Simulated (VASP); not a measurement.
A run of VASP 6.6.1 is set up as follows.

INCAR

```
PREC = Accurate ; ENCUT = 600
EDIFF = 1E-6 ; ISMEAR = 0
SIGMA = 0.1 ; LREAL = F
LASPH = T ; NELM = 120
ALGO = Normal ; ISIF = 2
LWAVE = F ; LCHARG = T
GGA = CA ; LELF = T
LVHAR = T ; NBANDS = 11
GGA_COMPAT = F
```

File KPOINTS:

```
regular mesh
0
Gamma
  10 10 10
```

Contents of POSCAR:

```
BN
1.0
    0.0000000000      1.7899407110      1.7899407110
    1.7899407110      0.0000000000      1.7899407110
    1.7899407110      1.7899407110      0.0000000000
B N
1 1
Direct
    0.0000000000      0.0000000000      0.0000000000
    0.2500000000      0.2500000000      0.2500000000
```

Potentials or basis: VASP PAW LDA potentials, release 64 (B, N).

Run with:

```console
$ cat potpaw_LDA.64/B/POTCAR potpaw_LDA.64/N/POTCAR > POTCAR
$ mpirun -np 1 vasp_std > vasp.out
```

Predict the pressure.

1.0 GPa.

What does it give for the band gap on the k mesh?

4.38 eV (least direct gap 8.82 eV).

A k mesh can miss the band edges.

The LDA single point behind this (2 atoms in its input) took 5.6 s of wall time on one MPI rank of Intel Xeon (Emerald Rapids). The host was shared with other jobs, which can slow a run.
